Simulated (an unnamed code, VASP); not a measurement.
# One calculation of Mg3ZrN, two programs

Contents of INCAR:

```
ALGO     = Normal         # electronic algorithm
EDIFF    = 1E-7           # SCF threshold, eV
EDIFFG   = -0.04          # ionic threshold
ENCUT    = 600            # plane-wave cutoff, eV
GGA      = PE             # functional
IBRION   = 2              # ionic algorithm
ISIF     = 3              # what is computed and relaxed
ISMEAR   = 0              # smearing method
LASPH    = True           # aspherical terms in the spheres
LCHARG   = False          # write CHGCAR
LREAL    = False          # projectors in reciprocal space
LWAVE    = False          # write WAVECAR
NELM     = 80             # most SCF steps
NSW      = 90             # ionic steps
PREC     = Accurate       # precision mode
SIGMA    = 0.1            # smearing width, eV
```

File KPOINTS:

```
k-points
0
Gamma
  6 6 4
```

File POSCAR:

```
Mg3ZrN
1.0
    4.0869931900      0.0000000000      0.0000000000
   -2.0434966000      3.5394399300      0.0000000000
    0.0000000000      0.0000000000      4.9052149000
Mg Zr N
3 1 1
Direct
    0.6666666700      0.3333333300      0.2489190000
    0.6666666700      0.3333333300      0.7510810000
    0.0000000000      0.0000000000      0.0000000000
    0.0000000000      0.0000000000      0.5000000000
    0.3333333300      0.6666666700      0.0000000000
```

Input for the unnamed code:

```yaml
crystal:
  lattice:
    - [4.08699319, 0.0, 0.0]
    - [-2.0434966, 3.53943993, 0.0]
    - [0.0, 0.0, 4.9052149]
  atoms:
    - { symbol: Mg, position: [0.66666667, 0.33333333, 0.248919] }
    - { symbol: Mg, position: [0.66666667, 0.33333333, 0.751081] }
    - { symbol: Mg, position: [0.0, 0.0, 0.0] }
    - { symbol: Zr, position: [0.0, 0.0, 0.5] }
    - { symbol: "N", position: [0.33333333, 0.66666667, 0.0] }
basis:
  ecutwfc: 420
kpoints:
  mp_grid: { grid: [6, 6, 4] }
hamiltonian:
  xc: pbe
scf:
  occupations: { method: gaussian, width: 0.1 }
  lower_state_search: "off"
output:
  forces: true
  stress: true
  eigenvalues: true
relax:
  adjacent_minimum: "off"
  f_tol: 0.04
  max_steps: 70
  cell: { stress_tol: 0.4 }
```

Change from the starting cell: species swapped into the GaFe3As type (P-6m2, No. 187).

Alike in both runs: task relaxation of cell and atoms; functional PBE; k mesh 6 × 6 × 4; occupations gaussian, width 0.1 eV; no spin polarisation.

|  | VASP | unnamed code |
| --- | --- | --- |
| version | VASP 6.6.1 | unnamed code |
| potentials or method | VASP PAW PBE potentials, release 64 (Mg, Zr_sv, N), cutoff 600 eV | scalar-relativistic, plane waves, PAW |
| valence electrons in the cell | 23 | 47 |

```csv
,VASP,unnamed code,unnamed code less VASP
"gap on the k mesh at the Fermi level, each at its own relaxed structure (eV)",none,none,-
relaxed volume (Å³/atom),17.47,18.68,+1.218
relaxed length of the cell vector where the two differ most in proportion (Å),8.637,9.425,+0.7881
```

A gap of «none» marks a metal or a gap that the smearing closes. One of these differences is far larger than is usual between the two programs; its cause wasn't traced. VASP's potentials hold 23 valence electrons a cell and the unnamed code's 47, so a difference there can come from the potentials and not from the codes.

Noted on VASP's run: the volume moved by over 15 %.

How long it took:

- unnamed code: 135 s of wall time on 1 thread of an Arm Neoverse V1, started by `dft run input.yaml --threads 1 --pin off --max-ram 2560MiB --backend cpu --events-out ev --progress --plain --runs-dir out`.

Each time is that of a single run on a host shared with other jobs, which can slow it. The unnamed code's time covers its whole relaxation, of 27 steps. The unnamed code was a development build. These times show the scale of the cost.
